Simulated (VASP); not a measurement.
# WS2 in VASP: a series of runs

The runs below take WS2 through single point, with PBEsol.

Program: VASP 6.6.1. These are calculated values, not measurements. Logs are shortened: lines on timing, memory, paths and dates and some standing lists are left out, and cuts for length are marked.

## Step 1: The cell of the first run

The cell holds a slab with vacuum, 9 atoms: a = 3.183 Å, b = 3.183 Å, c = 28.532 Å, α = 90.00°, β = 90.00°, γ = 120.00°.

## Step 2: Single point, PBEsol

The input, INCAR:

```
  PREC = Accurate
  ENCUT = 520
  EDIFF = 1E-6
  ISMEAR = -5
  SIGMA = 0.1
  LREAL = False
  LASPH = True
  NELM = 80
  ALGO = Normal
  ISIF = 2
  LWAVE = False
  LCHARG = False
  GGA = PS
  NBANDS = 49
```

The input, KPOINTS:

```
Automatic mesh
0
Gamma
  12 12 1
```

The input, POSCAR:

```
WS2
1.0
    3.1829541699      0.0000000000      0.0000000000
   -1.5914770850      2.7565191702      0.0000000000
    0.0000000000      0.0000000000     28.5322178600
W S
3 6
Direct
    0.6666666667      0.3333333333      0.6592864300
    0.3333333333      0.6666666667      0.8855337800
    0.3333333333      0.6666666667      0.4343616800
    0.6666666667      0.3333333333      0.9401857300
    0.6666666667      0.3333333333      0.4890304200
    0.3333333333      0.6666666667      0.7139522100
    0.6666666667      0.3333333333      0.8308482800
    0.6666666667      0.3333333333      0.3797102500
    0.3333333333      0.6666666667      0.6046252100
```

Potentials or basis: VASP PAW PBE potentials, release 64 (W_sv, S).

Launch:

```bash
$ cat potpaw_PBE.64/W_sv/POTCAR potpaw_PBE.64/S/POTCAR > POTCAR
$ mpirun -np 1 vasp_std > vasp.out
```

OUTCAR:

```text
PREC = Accurate
   ENCUT = 520
   EDIFF = 1E-6
   ISMEAR = -5
   LREAL = False
   LASPH = True
   NELM = 80
   ISIF = 2
   GGA = PS

 ion  position               nearest neighbor table
   1  0.667  0.333  0.659-   9 2.41   9 2.41   9 2.41   6 2.41   6 2.41   6 2.41
   2  0.333  0.667  0.886-   4 2.41   4 2.41   4 2.41   7 2.41   7 2.41   7 2.41
   3  0.333  0.667  0.434-   8 2.41   8 2.41   8 2.41   5 2.41   5 2.41   5 2.41
   4  0.667  0.333  0.940-   2 2.41   2 2.41   2 2.41
   5  0.667  0.333  0.489-   3 2.41   3 2.41   3 2.41
   6  0.333  0.667  0.714-   1 2.41   1 2.41   1 2.41
   7  0.667  0.333  0.831-   2 2.41   2 2.41   2 2.41
   8  0.667  0.333  0.380-   3 2.41   3 2.41   3 2.41
   9  0.333  0.667  0.605-   1 2.41   1 2.41   1 2.41

  LATTYP: Found a hexagonal cell.
 ALAT       =     3.1829541699
 C/A-ratio  =     8.9640680754

  Lattice vectors:

 A1 = (   3.1829541699,   0.0000000000,   0.0000000000)
 A2 = (  -1.5914770850,   2.7565191702,   0.0000000000)
 A3 = (   0.0000000000,   0.0000000000,  28.5322178600)

Analysis of symmetry for initial positions (statically):
=====================================================================
 Subroutine PRICEL returns:
 Original cell was already a primitive cell.

 Routine SETGRP: Setting up the symmetry group for a
 hexagonal supercell.

 Subroutine GETGRP returns: Found  6 space group operations
 (whereof  6 operations were pure point group operations)
 out of a pool of 24 trial point group operations.

The static configuration has the point symmetry C_3v.

Analysis of symmetry for dynamics (positions and initial velocities):
=====================================================================
 Subroutine PRICEL returns:
 Original cell was already a primitive cell.

 Routine SETGRP: Setting up the symmetry group for a
 hexagonal supercell.

 Subroutine GETGRP returns: Found  6 space group operations
 (whereof  6 operations were pure point group operations)
 out of a pool of 24 trial point group operations.

The dynamic configuration has the point symmetry C_3v.

 Subroutine INISYM returns: Found  6 space group operations
 (whereof  6 operations are pure point group operations),
 and found     1 'primitive' translations

----------------------------------------------------------------------------------------

                                     Primitive cell

  volume of cell :     250.3381

  direct lattice vectors                    reciprocal lattice vectors
     3.182954170  0.000000000  0.000000000     0.314173547  0.181388182  0.000000000
    -1.591477085  2.756519170  0.000000000     0.000000000  0.362776363  0.000000000
     0.000000000  0.000000000 28.532217860     0.000000000  0.000000000  0.035048099

  length of vectors
     3.182954170  3.182954170 28.532217860     0.362776363  0.362776363  0.035048099

  position of ions in fractional coordinates (direct lattice)
     0.666666667  0.333333333  0.659286430
     0.333333333  0.666666667  0.885533780
     0.333333333  0.666666667  0.434361680
     0.666666667  0.333333333  0.940185730
     0.666666667  0.333333333  0.489030420
     0.333333333  0.666666667  0.713952210
     0.666666667  0.333333333  0.830848280
     0.666666667  0.333333333  0.379710250
     0.333333333  0.666666667  0.604625210

  ion indices of the primitive-cell ions
   primitive index   ion index
                 1           1
                 2           2
                 3           3
                 4           4
                 5           5
                 6           6
                 7           7
                 8           8
                 9           9

----------------------------------------------------------------------------------------

 KPOINTS: Automatic mesh

Automatic generation of k-mesh.
 Grid dimensions read from file:
 generate k-points for:   12   12    1

 Generating k-lattice:

  Cartesian coordinates                     Fractional coordinates (reciprocal lattice)
     0.026181129  0.015115682  0.000000000     0.083333333  0.000000000  0.000000000
     0.000000000  0.030231364  0.000000000     0.000000000  0.083333333  0.000000000
     0.000000000  0.000000000  0.035048099     0.000000000  0.000000000  1.000000000

  Length of vectors
     0.030231364  0.030231364  0.035048099

  Shift w.r.t. Gamma in fractional coordinates (k-lattice)
     0.000000000  0.000000000  0.000000000

 TETIRR: Found     76 inequivalent tetrahedra from      864

 Subroutine IBZKPT returns following result:
 ===========================================

 Found     19 irreducible k-points:

 Following reciprocal coordinates:
            Coordinates               Weight
  0.000000  0.000000  0.000000      1.000000
  0.083333  0.000000  0.000000      6.000000
  0.166667  0.000000  0.000000      6.000000
  0.250000  0.000000  0.000000      6.000000
  0.333333  0.000000  0.000000      6.000000
  0.416667  0.000000  0.000000      6.000000
[... 11 lines left out ...]
  0.333333  0.250000  0.000000     12.000000
  0.333333  0.333333  0.000000      2.000000
   k-points           NKPTS =     19   k-points in BZ     NKDIM =     19   number of bands    NBANDS=     49
   number of dos      NEDOS =    301   number of ions     NIONS =      9
   total plane-waves  NPLWV = 124416
   dimension x,y,z NGX =    24 NGY =   24 NGZ =  216
   dimension x,y,z NGXF=    48 NGYF=   48 NGZF=  432
   ions per type =               3   6
   NGX,Y,Z   is equivalent  to a cutoff of  12.54, 12.54, 12.59 a.u.
   NGXF,Y,Z  is equivalent  to a cutoff of  25.07, 25.07, 25.17 a.u.
 SYSTEM =  unknown system
   PREC   = accura    normal or accurate (medium, high low for compatibility)
   ISTART =      0    job   : 0-new  1-cont  2-samecut
   ICHARG =      2    charge: 1-file 2-atom 10-const
   ISPIN  =      1    spin polarized calculation?
   LNONCOLLINEAR =      F non collinear calculations
   LSORBIT =      F    spin-orbit coupling
   LASPH  =      T    aspherical Exc in radial PAW
   ENCUT  =  520.0 eV  38.22 Ry    6.18 a.u.   5.92  5.92 53.05*2*pi/ulx,y,z
   NELM   =     80;   NELMIN=  2; NELMDL= -5     # of ELM steps
   EDIFF  = 0.1E-05   stopping-criterion for ELM
   LREAL  =      F    real-space projection
[... 7 lines left out ...]
   TEBEG  =    0.0;   TEEND  =   0.0 temperature during run
   PSTRESS=    0.0 pullay stress
   NELECT =      78.0000    total number of electrons
   NUPDOWN=      -1.0000    fix difference up-down
   EMIN   =  10.00;   EMAX   =-10.00  energy-range for DOS
   EFERMI =   0.00;   METHOD = LEGACY
   ISMEAR =    -5;   SIGMA  =   0.10  broadening in eV -4-tet -1-fermi 0-gaus
   EFERMI_NEDOS =   21; number of points for ismear=-14 and -15
   IALGO  =     38    algorithm
   IMIX   =      4    mixing-type and parameters
     AMIX     =   0.40;   BMIX     =  1.00
     AMIX_MAG =   1.60;   BMIX_MAG =  1.00
  volume/ion in A,a.u.               =      27.82       187.71
  Fermi-wavevector in a.u.,A,eV,Ry     =   1.109849  2.097311 16.759190  1.231766
  Thomas-Fermi vector in A             =   2.246394
   LORBIT       =      0    0 simple, 1 ext, 2 COOP (PROOUT), +10 PAW based schemes
   GGA     = PS    functional components
   LHFCALC =     F    Hartree Fock is set to
   AEXX    =    0.0000 exact exchange contribution
   IVDW    =     0    specifies the selected vdW correction
   LEPSILON=     F    determine dielectric tensor
   LRPA    =     F    only Hartree local field effects (RPA)
 non-spin polarized calculation
 Fermi weights with tetrahedron method with Bloechl corrections
  energy-cutoff  :      520.00
  volume of cell :      250.34
 maximum number of plane-waves:      6780
 NGX is ok and might be reduce to    24

 number of electron      78.0000002 magnetization

 Free energy of the ion-electron system (eV)
  ---------------------------------------------------
  ext. energy  EPLUGINS =         0.00000000
  ---------------------------------------------------
  free energy    TOTEN  =       -75.76098399 eV

  energy without entropy =      -75.76098399  energy(sigma->0) =      -75.76098399

 E-fermi :   2.7161     XC(G=0):  -7.5414

 val. band max:        2.6599783919   @ k =   0.0000   0.0000   0.0000
 cond. band min:       3.9978268035   @ k =   0.3333   0.3333   0.0000
 fundamental gap:      1.3378484116
 Fermi energy:         2.7161430128

 k-point     1 :       0.0000    0.0000    0.0000
  band No.  band energies     occupation
      1     -71.7411      2.00000
      2     -71.7401      2.00000
      3     -71.7400      2.00000
      4     -35.9875      2.00000
      5     -35.9865      2.00000
      6     -35.9863      2.00000
[... 41 lines left out ...]
     48       5.3132      0.00000
     49       5.3401      0.00000

 k-point     2 :       0.0833    0.0000    0.0000
  band No.  band energies     occupation
      1     -71.7400      2.00000
      2     -71.7390      2.00000
      3     -71.7389      2.00000
      4     -35.9834      2.00000
      5     -35.9823      2.00000
      6     -35.9821      2.00000
[... 41 lines left out ...]
     48       5.2430      0.00000
     49       5.3343      0.00000

 k-point     3 :       0.1667    0.0000    0.0000
  band No.  band energies     occupation
      1     -71.7369      2.00000
      2     -71.7359      2.00000
      3     -71.7358      2.00000
      4     -35.9721      2.00000
      5     -35.9710      2.00000
      6     -35.9708      2.00000
[... 821 lines left out ...]
     48       6.0853      0.00000
     49       7.3579      0.00000

 k-point    19 :       0.3333    0.3333    0.0000
  band No.  band energies     occupation
      1     -71.7221      2.00000
      2     -71.7212      2.00000
      3     -71.7211      2.00000
      4     -36.0855      2.00000
      5     -36.0844      2.00000
      6     -36.0840      2.00000
[... 41 lines left out ...]
     48       6.2831      0.00000
     49       7.7011      0.00000

------------------------ aborting loop because EDIFF is reached ----------------------------------------

  FORCE on cell =-STRESS in cart. coord.  units (eV):
  Direction    XX          YY          ZZ          XY          YZ          ZX
  --------------------------------------------------------------------------------------
  -------------------------------------------------------------------------------------
  Total       -3.7220468     -3.7220468     -1.0739260      0.0000000     -0.0000000     -0.0000000
  in kB      -23.8213011    -23.8213011     -6.8731845      0.0000000     -0.0000000     -0.0000000
  external PRESSURE =     -18.1719289 kB  Pullay stress =       0.0000000 kB

 VOLUME and BASIS-vectors are now :
 -----------------------------------------------------------------------------
  energy-cutoff  :      520.00
  volume of cell :      250.34
      direct lattice vectors                 reciprocal lattice vectors
     3.182954170  0.000000000  0.000000000     0.314173547  0.181388182  0.000000000
    -1.591477085  2.756519170  0.000000000     0.000000000  0.362776363  0.000000000
     0.000000000  0.000000000 28.532217860     0.000000000  0.000000000  0.035048099

 POSITION                                       TOTAL-FORCE (eV/Angst)
 -----------------------------------------------------------------------------------
      1.59148      0.91884     18.81090         0.000000     -0.000000      0.003892
     -0.00000      1.83768     25.26624        -0.000000      0.000000     -0.002484
     -0.00000      1.83768     12.39330        -0.000000      0.000000     -0.006724
      1.59148      0.91884     26.82558        -0.000000      0.000000     -0.100170
      1.59148      0.91884     13.95312         0.000000      0.000000     -0.081570
     -0.00000      1.83768     20.37064        -0.000000      0.000000     -0.079679
      1.59148      0.91884     23.70594         0.000000     -0.000000      0.088549
      1.59148      0.91884     10.83398        -0.000000      0.000000      0.098963
     -0.00000      1.83768     17.25130        -0.000000      0.000000      0.079224
 -----------------------------------------------------------------------------------
    total drift:                                0.000000      0.000000     -0.000316

  FREE ENERGIE OF THE ION-ELECTRON SYSTEM (eV)
  ---------------------------------------------------
  free  energy   TOTEN  =       -75.7609839938 eV

  energy  without entropy=      -75.7609839938  energy(sigma->0) =      -75.76098399
```

It took 12 min on 1 thread of Intel Xeon 8259CL, shared host; peak memory 0.45 GiB.

What came out:

* Free energy: -75.7610 eV
* Largest force: 0.100 eV/Å
* Band gap on the k mesh: 1.34 eV (least direct gap 1.75 eV)

Forces on the atoms (eV/Å):
```
W    0.000  0.000  0.004
W    0.000  0.000 -0.002
W    0.000  0.000 -0.007
S    0.000  0.000 -0.100
S    0.000  0.000 -0.082
S    0.000  0.000 -0.080
S    0.000  0.000  0.089
S    0.000  0.000  0.099
S    0.000  0.000  0.079
```

Caveat: there is no dipole correction, which matters where the two faces differ; the PAW data sets were made with another functional, which shifts forces and pressure a little; spin-orbit coupling is left out, which moves the levels of the heavy elements.

[end of part 1 of 2]
